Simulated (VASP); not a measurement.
The system is MoRh.

```
CELL_PARAMETERS angstrom
2.79543 0.00000 0.00000
-1.39772 2.42092 0.00000
0.00000 0.00000 4.43737
ATOMIC_POSITIONS crystal
Mo 0.00000 0.00000 0.50000
Rh 0.33333 0.66667 0.00000
```

| Item | Value |
| --- | --- |
| Program | VASP 6.6.1 |
| Task | relaxation of volume and atoms at fixed shape |
| Functional | LDA |
| Potentials or basis | VASP PAW LDA potentials, release 64 (Mo_sv, Rh_pv) |
| Cutoff | 500 eV |
| k mesh | 8 × 8 × 5 |
| Occupations | fermi-dirac, width 0.05 eV |
| Spin | no spin polarisation |

At the start: pressure -16.5 GPa; volume 15.01 Å³/atom.

How do energy, volume and symmetry change on relaxing?

Over 5 steps the energy falls by 50.1 meV/atom and the volume is 14.10 Å³/atom (-6.1 %); space group P-6m2 (No. 187, to 0.1 Å) before and after.

The path:
```tsv
step	energy change (eV)	largest force (eV/Å)	pressure (GPa)	volume (Å³)
1	0.0000	0.0000	-16.54	30.03
2	0.7980	0.0000	76.06	23.78
3	-0.0997	0.0000	-1.29	28.32
4	-0.1001	0.0000	-0.29	28.23
5	-0.1002	0.0000	0.10	28.19
```

Final structure:
```cif
data_structure
_symmetry_space_group_name_H-M 'P 1'
_symmetry_Int_Tables_number 1
_cell_length_a 2.7372
_cell_length_b 2.7372
_cell_length_c 4.3449
_cell_angle_alpha 90.000
_cell_angle_beta 90.000
_cell_angle_gamma 120.000
_cell_volume 28.19
loop_
_atom_site_label
_atom_site_type_symbol
_atom_site_fract_x
_atom_site_fract_y
_atom_site_fract_z
_atom_site_occupancy
Mo1 Mo 0.00000 0.00000 0.50000 1
Rh1 Rh 0.33333 0.66667 0.00000 1
```

Cost: the LDA cell relaxation behind this (2 atoms in its input) took 62 s of wall time on one MPI rank of Intel Xeon 8481C. Command: `mpirun -np 1 vasp_std > vasp.out`. The host was shared with other jobs, which can slow a run.
